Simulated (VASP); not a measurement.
# SH2 in VASP: notebook

Runs on SH2. Level: PBE+D3(BJ). Tasks: single point, relaxation of the atoms.

All numbers are computed with VASP 6.6.1; they aren't measurements. Logs are shortened: lines on timing, memory, paths and dates and some standing lists are left out, and cuts for length are marked.

## Step 1: The cell of the first run

The cell holds a molecule in a box, 3 atoms: a = 14.000 Å, b = 14.500 Å, c = 15.000 Å, α = 90.00°, β = 90.00°, γ = 90.00°.

## Step 2: Single point, PBE+D3(BJ)

File INCAR:

```
  ALGO = Normal
  EDIFF = 1E-6
  ENCUT = 520
  GGA = PE
  ISIF = 2
  ISMEAR = 0
  ISYM = 0
  IVDW = 12
  LASPH = T
  LCHARG = T
  LELF = T
  LREAL = F
  LVHAR = T
  LWAVE = F
  NBANDS = 11
  NELM = 80
  PREC = Accurate
  SIGMA = 0.005
```

File KPOINTS:

```
k-points
0
Gamma
  1 1 1
```

File POSCAR:

```
H2S
1.0
   14.0000000000      0.0000000000      0.0000000000
    0.0000000000     14.5000000000      0.0000000000
    0.0000000000      0.0000000000     15.0000000000
S H
1 2
Direct
    0.4980875987      0.5332577968      0.5003011446
    0.4309166105      0.4663196452      0.4991803976
    0.5692062480      0.4702263638      0.5008271765
```

Potentials or basis: VASP PAW PBE potentials, release 64 (S, H).

Started as:

```bash
cat potpaw_PBE.64/S/POTCAR potpaw_PBE.64/H/POTCAR > POTCAR
mpirun -np 1 vasp_gam > vasp.out
```

OUTCAR:

```text
EDIFF = 1E-6
   ENCUT = 520
   GGA = PE
   ISIF = 2
   ISMEAR = 0
   ISYM = 0
   IVDW = 12
   LASPH = T
   LREAL = F
   NELM = 80
   PREC = Accurate
 IVDW          = 12

 ion  position               nearest neighbor table
   1  0.498  0.533  0.500-   2 1.35   3 1.35
   2  0.431  0.466  0.499-   1 1.35
   3  0.569  0.470  0.501-   1 1.35

IMPORTANT INFORMATION: All symmetrisations will be switched off!
NOSYMM: (Re-)initialisation of all symmetry stuff for point group C_1.

----------------------------------------------------------------------------------------

                                     Primitive cell

  volume of cell :    3045.0000

  direct lattice vectors                    reciprocal lattice vectors
    14.000000000  0.000000000  0.000000000     0.071428571  0.000000000  0.000000000
     0.000000000 14.500000000  0.000000000     0.000000000  0.068965517  0.000000000
     0.000000000  0.000000000 15.000000000     0.000000000  0.000000000  0.066666667

  length of vectors
    14.000000000 14.500000000 15.000000000     0.071428571  0.068965517  0.066666667

  position of ions in fractional coordinates (direct lattice)
     0.498087599  0.533257797  0.500301145
     0.430916610  0.466319645  0.499180398
     0.569206248  0.470226364  0.500827177

  ion indices of the primitive-cell ions
   primitive index   ion index
                 1           1
                 2           2
                 3           3

----------------------------------------------------------------------------------------

 KPOINTS: k-points

Automatic generation of k-mesh.
 Grid dimensions read from file:
 generate k-points for:    1    1    1

 Generating k-lattice:

  Cartesian coordinates                     Fractional coordinates (reciprocal lattice)
     0.071428571  0.000000000  0.000000000     1.000000000  0.000000000  0.000000000
     0.000000000  0.068965517  0.000000000     0.000000000  1.000000000  0.000000000
     0.000000000  0.000000000  0.066666667     0.000000000  0.000000000  1.000000000

  Length of vectors
     0.071428571  0.068965517  0.066666667

  Shift w.r.t. Gamma in fractional coordinates (k-lattice)
     0.000000000  0.000000000  0.000000000

 Subroutine IBZKPT returns following result:
 ===========================================

 Found      1 irreducible k-points:

 Following reciprocal coordinates:
            Coordinates               Weight
  0.000000  0.000000  0.000000      1.000000
   k-points           NKPTS =      1   k-points in BZ     NKDIM =      1   number of bands    NBANDS=     11
   number of dos      NEDOS =    301   number of ions     NIONS =      3
   total plane-waves  NPLWV = ******
   dimension x,y,z NGX =   108 NGY =  108 NGZ =  112
   dimension x,y,z NGXF=   216 NGYF=  216 NGZF=  224
   ions per type =               1   2
   NGX,Y,Z   is equivalent  to a cutoff of  12.82, 12.38, 12.41 a.u.
   NGXF,Y,Z  is equivalent  to a cutoff of  25.65, 24.76, 24.83 a.u.
 SYSTEM =  unknown system
   PREC   = accura    normal or accurate (medium, high low for compatibility)
   ISTART =      0    job   : 0-new  1-cont  2-samecut
   ICHARG =      2    charge: 1-file 2-atom 10-const
   ISPIN  =      1    spin polarized calculation?
   LNONCOLLINEAR =      F non collinear calculations
   LSORBIT =      F    spin-orbit coupling
   LASPH  =      T    aspherical Exc in radial PAW
   ENCUT  =  520.0 eV  38.22 Ry    6.18 a.u.  26.03 26.96 27.89*2*pi/ulx,y,z
   NELM   =     80;   NELMIN=  2; NELMDL= -5     # of ELM steps
   EDIFF  = 0.1E-05   stopping-criterion for ELM
   LREAL  =      F    real-space projection
   EDIFFG = 0.1E-04   stopping-criterion for IOM
   NSW    =      0    number of steps for IOM
   IBRION =     -1    ionic relax: 0-MD 1-quasi-New 2-CG
   NFREE  =      0    steps in history (QN), initial steepest desc. (CG)
   ISIF   =      2    stress and relaxation
   ISYM   =      0    0-nonsym 1-usesym 2-fastsym
   POTIM  = 0.5000    time-step for ionic-motion
   TEBEG  =    0.0;   TEEND  =   0.0 temperature during run
   PSTRESS=    0.0 pullay stress
   NELECT =       8.0000    total number of electrons
   NUPDOWN=      -1.0000    fix difference up-down
   EMIN   =  10.00;   EMAX   =-10.00  energy-range for DOS
   EFERMI =   0.00;   METHOD = LEGACY
   ISMEAR =     0;   SIGMA  =   0.01  broadening in eV -4-tet -1-fermi 0-gaus
   EFERMI_NEDOS =   21; number of points for ismear=-14 and -15
   IALGO  =     38    algorithm
   IMIX   =      4    mixing-type and parameters
     AMIX     =   0.40;   BMIX     =  1.00
     AMIX_MAG =   1.60;   BMIX_MAG =  1.00
  volume/ion in A,a.u.               =    1015.00      6849.56
  Fermi-wavevector in a.u.,A,eV,Ry     =   0.225896  0.426882  0.694293  0.051029
  Thomas-Fermi vector in A             =   1.013464
   LORBIT       =      0    0 simple, 1 ext, 2 COOP (PROOUT), +10 PAW based schemes
   GGA     = PE    functional components
   LHFCALC =     F    Hartree Fock is set to
   AEXX    =    0.0000 exact exchange contribution
   IVDW    =    12    specifies the selected vdW correction
   LEPSILON=     F    determine dielectric tensor
   LRPA    =     F    only Hartree local field effects (RPA)
 non-spin polarized calculation
 Gauss-broadening in eV      SIGMA  =   0.01
  energy-cutoff  :      520.00
  volume of cell :     3045.00
 maximum number of plane-waves:     40942
 NGX is ok and might be reduce to   108
   NGX = 53   NGY = 53   NGZ = 55

 number of electron       8.0000000 magnetization

 Free energy of the ion-electron system (eV)
  ---------------------------------------------------
  ext. energy  EPLUGINS =         0.00000000
  ---------------------------------------------------
  free energy    TOTEN  =       -11.21160867 eV

  energy without entropy =      -11.21160867  energy(sigma->0) =      -11.21160867

 E-fermi :  -6.1909     XC(G=0):  -0.2912

 val. band max:       -6.2221756654   @ k =   0.0000   0.0000   0.0000
 cond. band min:      -0.8367975545   @ k =   0.0000   0.0000   0.0000
 fundamental gap:      5.3853781109
 Fermi energy:        -6.1909305181

 k-point     1 :       0.0000    0.0000    0.0000
  band No.  band energies     occupation
      1     -18.4333      2.00000
      2     -10.8462      2.00000
      3      -9.0444      2.00000
      4      -6.2222      2.00000
      5      -0.8368      0.00000
      6      -0.6080      0.00000
      7       0.1706      0.00000
      8       0.4910      0.00000
      9       0.5154      0.00000
     10       0.5182      0.00000
     11       0.6606      0.00000

------------------------ aborting loop because EDIFF is reached ----------------------------------------

 Edisp (eV)   -0.02187

 E8    (eV) :    -0.0065

  FORCE on cell =-STRESS in cart. coord.  units (eV):
  Direction    XX          YY          ZZ          XY          YZ          ZX
  --------------------------------------------------------------------------------------
  -------------------------------------------------------------------------------------
  Total      -0.12546    -0.13248    -0.03465     0.00030    -0.00047    -0.00115
  in kB      -0.06601    -0.06971    -0.01823     0.00016    -0.00025    -0.00060
  external pressure =       -0.05 kB  Pullay stress =        0.00 kB

 VOLUME and BASIS-vectors are now :
 -----------------------------------------------------------------------------
  energy-cutoff  :      520.00
  volume of cell :     3045.00
      direct lattice vectors                 reciprocal lattice vectors
    14.000000000  0.000000000  0.000000000     0.071428571  0.000000000  0.000000000
     0.000000000 14.500000000  0.000000000     0.000000000  0.068965517  0.000000000
     0.000000000  0.000000000 15.000000000     0.000000000  0.000000000  0.066666667

 POSITION                                       TOTAL-FORCE (eV/Angst)
 -----------------------------------------------------------------------------------
      6.97323      7.73224      7.50452         0.003289     -0.105995     -0.000458
      6.03283      6.76163      7.48771         0.046927      0.054299      0.000768
      7.96889      6.81828      7.51241        -0.050216      0.051696     -0.000310
 -----------------------------------------------------------------------------------
    total drift:                                0.000068      0.000023      0.000027

  FREE ENERGIE OF THE ION-ELECTRON SYSTEM (eV)
  ---------------------------------------------------
  free  energy   TOTEN  =       -11.2334746744 eV

  energy  without entropy=      -11.2334746744  energy(sigma->0) =      -11.23347467
```

Run time: 4.4 min. Hardware: 1 thread of Intel Xeon Platinum 8488C (Sapphire Rapids), shared host; peak memory 1.8 GiB.

Results:

* Free energy: -11.2335 eV
* Largest force: 0.106 eV/Å
* Gap between the frontier levels: 5.39 eV
* Dispersion energy per atom: -0.007 eV

Forces on the atoms (eV/Å):
```
S    0.003 -0.106  0.000
H    0.047  0.054  0.001
H   -0.050  0.052  0.000
```

Levels at points of the mesh, in eV from the valence-band top:
```csv
k point,band 1,band 2,band 3,band 4,band 5,band 6,band 7,band 8,band 9
"(0.00, 0.00, 0.00)",-12.21,-4.62,-2.82,0.00,5.39,5.61,6.39,6.71,6.74
```

## Step 3: Relaxation of the atoms, PBE+D3(BJ)

File INCAR:

```
PREC = Accurate
ENCUT = 520
EDIFF = 1E-6
ISMEAR = 0
SIGMA = 0.005
LREAL = False
LASPH = True
NELM = 100
ALGO = Normal
ISIF = 2
LWAVE = False
LCHARG = False
GGA = PE
IVDW = 12
IBRION = 2
NSW = 100
EDIFFG = -0.01
ISYM = 0
```

File KPOINTS:

```
Automatic mesh
0
Gamma
  1 1 1
```

File POSCAR:

```
H2S
1.0
   14.0000000000      0.0000000000      0.0000000000
    0.0000000000     14.5000000000      0.0000000000
    0.0000000000      0.0000000000     15.0000000000
S H
1 2
Direct
    0.4982104572      0.5345026285      0.5003087187
    0.4266767002      0.4654973715      0.4991264741
    0.5733232998      0.4698038059      0.5008735259
```

Potentials or basis: VASP PAW PBE potentials, release 64 (S, H).

Started as:

```bash
cat potpaw_PBE.64/S/POTCAR potpaw_PBE.64/H/POTCAR > POTCAR
mpirun -np 1 vasp_gam > vasp.out
```

OUTCAR:

```text
PREC = Accurate
   ENCUT = 520
   EDIFF = 1E-6
   ISMEAR = 0
   LREAL = False
   LASPH = True
   NELM = 100
   ISIF = 2
   GGA = PE
   IVDW = 12
   IBRION = 2
   NSW = 100
   EDIFFG = -0.01
   ISYM = 0
 IVDW          = 12

 ion  position               nearest neighbor table
   1  0.498  0.535  0.500-   3 1.41   2 1.42
   2  0.427  0.465  0.499-   1 1.42
   3  0.573  0.470  0.501-   1 1.41

IMPORTANT INFORMATION: All symmetrisations will be switched off!
NOSYMM: (Re-)initialisation of all symmetry stuff for point group C_1.

----------------------------------------------------------------------------------------

                                     Primitive cell

  volume of cell :    3045.0000

  direct lattice vectors                    reciprocal lattice vectors
    14.000000000  0.000000000  0.000000000     0.071428571  0.000000000  0.000000000
     0.000000000 14.500000000  0.000000000     0.000000000  0.068965517  0.000000000
     0.000000000  0.000000000 15.000000000     0.000000000  0.000000000  0.066666667

  length of vectors
    14.000000000 14.500000000 15.000000000     0.071428571  0.068965517  0.066666667

  position of ions in fractional coordinates (direct lattice)
     0.498210457  0.534502629  0.500308719
     0.426676700  0.465497371  0.499126474
     0.573323300  0.469803806  0.500873526

  ion indices of the primitive-cell ions
   primitive index   ion index
                 1           1
                 2           2
                 3           3

----------------------------------------------------------------------------------------

 KPOINTS: Automatic mesh

Automatic generation of k-mesh.
 Grid dimensions read from file:
 generate k-points for:    1    1    1

 Generating k-lattice:

  Cartesian coordinates                     Fractional coordinates (reciprocal lattice)
     0.071428571  0.000000000  0.000000000     1.000000000  0.000000000  0.000000000
     0.000000000  0.068965517  0.000000000     0.000000000  1.000000000  0.000000000
     0.000000000  0.000000000  0.066666667     0.000000000  0.000000000  1.000000000

  Length of vectors
     0.071428571  0.068965517  0.066666667
[... 29 lines left out ...]
   NELM   =    100;   NELMIN=  2; NELMDL= -5     # of ELM steps
   EDIFF  = 0.1E-05   stopping-criterion for ELM
   LREAL  =      F    real-space projection
   EDIFFG = -.1E-01   stopping-criterion for IOM
   NSW    =    100    number of steps for IOM
   IBRION =      2    ionic relax: 0-MD 1-quasi-New 2-CG
   NFREE  =      1    steps in history (QN), initial steepest desc. (CG)
   ISIF   =      2    stress and relaxation
   ISYM   =      0    0-nonsym 1-usesym 2-fastsym
   POTIM  = 0.5000    time-step for ionic-motion
   TEBEG  =    0.0;   TEEND  =   0.0 temperature during run
   PSTRESS=    0.0 pullay stress
   NELECT =       8.0000    total number of electrons
   NUPDOWN=      -1.0000    fix difference up-down
   EMIN   =  10.00;   EMAX   =-10.00  energy-range for DOS
   EFERMI =   0.00;   METHOD = LEGACY
   ISMEAR =     0;   SIGMA  =   0.01  broadening in eV -4-tet -1-fermi 0-gaus
   EFERMI_NEDOS =   21; number of points for ismear=-14 and -15
   IALGO  =     38    algorithm
   IMIX   =      4    mixing-type and parameters
     AMIX     =   0.40;   BMIX     =  1.00
     AMIX_MAG =   1.60;   BMIX_MAG =  1.00
  volume/ion in A,a.u.               =    1015.00      6849.56
  Fermi-wavevector in a.u.,A,eV,Ry     =   0.225896  0.426882  0.694293  0.051029
  Thomas-Fermi vector in A             =   1.013464
   LORBIT       =      0    0 simple, 1 ext, 2 COOP (PROOUT), +10 PAW based schemes
   GGA     = PE    functional components
   LHFCALC =     F    Hartree Fock is set to
   AEXX    =    0.0000 exact exchange contribution
   IVDW    =    12    specifies the selected vdW correction
   LEPSILON=     F    determine dielectric tensor
   LRPA    =     F    only Hartree local field effects (RPA)
 conjugate gradient relaxation of ions
 non-spin polarized calculation
 Gauss-broadening in eV      SIGMA  =   0.01
  energy-cutoff  :      520.00
  volume of cell :     3045.00
 maximum number of plane-waves:     40942
 NGX is ok and might be reduce to   108
   NGX = 53   NGY = 53   NGZ = 55

--------------------------------------- Ionic step        1  -------------------------------------------

 number of electron       8.0000001 magnetization

 Free energy of the ion-electron system (eV)
  ---------------------------------------------------
  ext. energy  EPLUGINS =         0.00000000
  ---------------------------------------------------
  free energy    TOTEN  =       -11.11711981 eV

  energy without entropy =      -11.11711981  energy(sigma->0) =      -11.11711981

------------------------ aborting loop because EDIFF is reached ----------------------------------------

 Edisp (eV)   -0.02182

 E8    (eV) :    -0.0065
[... 278 lines left out ...]
--------------------------------------- Ionic step        8  -------------------------------------------

 number of electron       8.0000000 magnetization

 Free energy of the ion-electron system (eV)
  ---------------------------------------------------
  ext. energy  EPLUGINS =         0.00000000
  ---------------------------------------------------
  free energy    TOTEN  =       -11.21182511 eV

  energy without entropy =      -11.21182511  energy(sigma->0) =      -11.21182511

 E-fermi :  -6.1838     XC(G=0):  -0.2878

 val. band max:       -6.2236585985   @ k =   0.0000   0.0000   0.0000
 cond. band min:      -0.8298019587   @ k =   0.0000   0.0000   0.0000
 fundamental gap:      5.3938566398
 Fermi energy:        -6.1837953562

 k-point     1 :       0.0000    0.0000    0.0000
  band No.  band energies     occupation
      1     -18.4482      2.00000
      2     -10.8650      2.00000
      3      -9.0426      2.00000
      4      -6.2237      2.00000
      5      -0.8298      0.00000
      6      -0.5909      0.00000
      7       0.1767      0.00000
      8       0.4905      0.00000
[... 32 lines left out ...]
  FREE ENERGIE OF THE ION-ELECTRON SYSTEM (eV)
  ---------------------------------------------------
  free  energy   TOTEN  =       -11.2336920873 eV

  energy  without entropy=      -11.2336920873  energy(sigma->0) =      -11.23369209

 reached required accuracy - stopping structural energy minimisation
```

OSZICAR:

```text
N       E                     dE             d eps       ncg     rms          rms(c)
DAV:   1     0.555088248213E+02    0.55509E+02   -0.12130E+03    24   0.398E+02
DAV:   2     0.833260153056E+01   -0.47176E+02   -0.47175E+02    32   0.489E+01
DAV:   3    -0.108180640889E+02   -0.19151E+02   -0.19151E+02    24   0.604E+01
[... 96 lines left out ...]
DAV:   1    -0.112117454657E+02   -0.55005E-03   -0.25268E-02    16   0.115E+00    0.154E-01
DAV:   2    -0.112118365739E+02   -0.91108E-04   -0.12260E-03    32   0.316E-01    0.346E-02
DAV:   3    -0.112118237047E+02    0.12869E-04   -0.34059E-05    32   0.428E-02    0.236E-02
DAV:   4    -0.112118242406E+02   -0.53593E-06   -0.17688E-05    32   0.307E-02    0.633E-03
DAV:   5    -0.112118251072E+02   -0.86655E-06   -0.11838E-06    32   0.879E-03
   8 F= -.11233692E+02 E0= -.11233692E+02  d E =-.144665E-03
```

Run time: 12 min. Hardware: 1 thread of Intel Xeon Platinum 8488C (Sapphire Rapids), shared host; peak memory 1.8 GiB.

Results:

- Free energy: -11.2337 eV
- Energy gained by relaxing: 31.6 meV/atom
- Ionic steps: 8
- Gap between the frontier levels: 5.39 eV
- Dispersion energy per atom: -0.007 eV

Step by step:
| step | energy change (eV) | largest force (eV/Å) | pressure (GPa) |
| --- | --- | --- | --- |
| 1 | 0.0000 | 1.6967 | -0.07 |
| 2 | 0.0170 | 2.6298 | 0.07 |
| 3 | -0.0840 | 0.2506 | -0.01 |
| 4 | -0.0898 | 0.1705 | 0.00 |
| 5 | -0.0945 | 0.0861 | 0.00 |
| 6 | -0.0946 | 0.0865 | 0.00 |
| 7 | -0.0941 | 0.1793 | 0.00 |
| 8 | -0.0947 | 0.0010 | 0.00 |

Final structure:
```cif
data_structure
_symmetry_space_group_name_H-M 'P 1'
_symmetry_Int_Tables_number 1
_cell_length_a 14.0000
_cell_length_b 14.5000
_cell_length_c 15.0000
_cell_angle_alpha 90.000
_cell_angle_beta 90.000
_cell_angle_gamma 90.000
_cell_volume 3045.00
loop_
_atom_site_label
_atom_site_type_symbol
_atom_site_fract_x
_atom_site_fract_y
_atom_site_fract_z
_atom_site_occupancy
S1 S 0.49808 0.53312 0.50030 1
H1 H 0.43101 0.46638 0.49918 1
H2 H 0.56912 0.47030 0.50083 1
```
